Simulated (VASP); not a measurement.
**FeCo3: single point with PBEsol**

Crystal: FeCo3.

```
Fe Co
1.0
     3.58223    0.00000    0.00000
     0.00000    3.58223    0.00000
     0.00000    0.00000    3.58223
Fe Co
1 3
Cartesian
  0.0000 0.0000 0.0000
  1.7911 1.7911 0.0000
  1.7911 0.0000 1.7911
  0.0000 1.7911 1.7911
```

```
Program                : VASP 6.6.1
Task                   : single point
Functional             : PBEsol
Potentials or basis    : VASP PAW PBE potentials, release 64 (Fe, Co)
Cutoff                 : 520 eV
k mesh                 : 12 × 12 × 12
Occupations            : gaussian, width 0.1 eV
Spin                   : no spin polarisation
Dipole correction      : no
Further INCAR settings : ALGO = Normal; EDIFF = 1e-06; NBANDS = 26
```

- Pressure: -31.7 GPa
- Band gap on the k mesh: zero (an odd number of electrons rules out a gap without spin polarisation)

Levels at points of the mesh, in eV from the Fermi level:
```
           k point  band 14  band 15  band 16  band 17  band 18  band 19  band 20  band 21  band 22  band 23
(0.00, 0.00, 0.00)     0.43     0.43     0.43     0.48     0.48     0.75     0.75     0.75     2.69     2.69
(0.50, 0.00, 0.00)    -0.81    -0.63    -0.57    -0.57    -0.33    -0.15     0.10     0.43     0.75     8.12
(0.50, 0.50, 0.00)    -1.00    -1.00    -0.61    -0.59    -0.57    -0.32    -0.32     1.72     1.72     2.01
(0.50, 0.50, 0.50)     0.02     0.02     0.02     0.23     0.23     0.23     0.49     0.49     0.49     0.49
```

Run time: 40 s on 1 thread of Intel(R) Xeon(R) 6975P-C (Granite Rapids) (shared host), peak memory 0.22 GiB.

Caveat: the cell stands under tension; the PAW data sets were made with another functional, which shifts forces and pressure a little; the run has no spin polarisation. Spin polarisation is off, so any magnetic state and its effect on volume and gap are missing.
